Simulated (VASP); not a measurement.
## AlNi: vibrations by perturbation theory with LDA

AlNi:

```xyz
2
Lattice="2.8331 0.0000 0.0000 0.0000 2.8331 0.0000 0.0000 0.0000 2.8331" Properties=species:S:1:pos:R:3 pbc="T T T"
Al    1.4166    1.4166    1.4166
Ni    0.0000    0.0000    0.0000
```

| Quantity | Value |
| --- | --- |
| Program | VASP 6.6.1 |
| Task | vibrations by perturbation theory |
| Functional | LDA |
| Potentials or basis | VASP PAW LDA potentials, release 64 (Al, Ni) |
| Cutoff | 600 eV |
| k mesh | 12 × 12 × 12 |
| Occupations | fermi-dirac, width 0.15 eV |
| Spin | no spin polarisation |
| Dipole correction | no |
| Further INCAR settings | ALGO = Normal; EDIFF = 1e-08; NBANDS = 14; IBRION = 8; NSW = 1 |

```yaml
Highest_phonon_frequency_at_Γ: 309 cm⁻¹
```

Phonon frequencies in cm⁻¹ (negative: imaginary):
| q point | frequencies |
| --- | --- |
| (0.000, 0.000, 0.000) | 0 0 0 309 309 309 |

Run time: 2.1 min on 1 thread of Intel(R) Xeon(R) Processor (Emerald Rapids), with other jobs on the host, peak memory 0.3 GiB.

Spin polarisation is off, so any magnetic state and its effect on volume and gap are missing.
